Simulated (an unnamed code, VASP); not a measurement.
## MgO: VASP beside the unnamed code

The input INCAR:

```
PREC = Accurate
ENCUT = 840
EDIFF = 1E-6
ISMEAR = 0
SIGMA = 0.1
LREAL = False
LASPH = True
NELM = 120
ALGO = Normal
ISIF = 2
LWAVE = False
LCHARG = False
GGA = PE
NBANDS = 15
GGA_COMPAT = False
```

File KPOINTS:

```
regular mesh
0
Gamma
  8 8 8
```

File POSCAR:

```
MgO
1.0
    0.0000000000      2.0970010000      2.0970010000
    2.0970010000      0.0000000000      2.0970010000
    2.0970010000      2.0970010000      0.0000000000
Mg O
1 1
Direct
    0.0000000000      0.0000000000      0.0000000000
    0.5000000000      0.5000000000      0.5000000000
```

Input for the unnamed code:

```yaml
crystal:
  lattice:
    - [0.0, 2.097001, 2.097001]
    - [2.097001, 0.0, 2.097001]
    - [2.097001, 2.097001, 0.0]
  atoms:
    - { symbol: Mg, position: [0.0, 0.0, 0.0] }
    - { symbol: O, position: [0.5, 0.5, 0.5] }
basis:
  ecutwfc: 420
kpoints:
  mp_grid: { grid: [8, 8, 8] }
hamiltonian:
  xc: pbe
scf:
  occupations: { method: gaussian, width: 0.1 }
output:
  forces: true
  stress: true
  eigenvalues: true
```

Alike in both runs: task single point; functional PBE; k mesh 8 × 8 × 8; occupations gaussian, width 0.1 eV; no spin polarisation.

|  | VASP | unnamed code |
| --- | --- | --- |
| version | VASP 6.6.1 | unnamed code |
| potentials or method | VASP PAW PBE potentials, release 64 (Mg_sv, O) | scalar-relativistic, plane waves, PAW |
| plane-wave cutoff (eV) | 840 | 420 |
| valence electrons in the cell | 16 | 16 |

|  | VASP | unnamed code | unnamed code less VASP |
| --- | --- | --- | --- |
| gap on the k mesh at the Fermi level (eV) | 4.87 | 4.87 | +0.003 |
| least direct gap on the mesh (eV) | 4.87 | 4.87 | +0.003 |
| pressure (GPa) | 7.0 | 6.9 | -0.13 |

How long it took:

|  | VASP | unnamed code |
| --- | --- | --- |
| wall time | not given | 0.81 s |
| run on | 1 core | 1 thread |
| processor | Intel Xeon Platinum 8375C (Ice Lake) | Arm Neoverse V1 |
| launch command | `mpirun -np 1 vasp_std > vasp.out` | `dft run input.yaml --threads 1 --pin off --max-ram 2560MiB --backend cpu --events-out ev --progress --plain --runs-dir out` |

Each time is that of a single run on a shared host, so it is rough. A time includes anything else that the run computed. The unnamed code was a development build. These times show the scale of the cost.
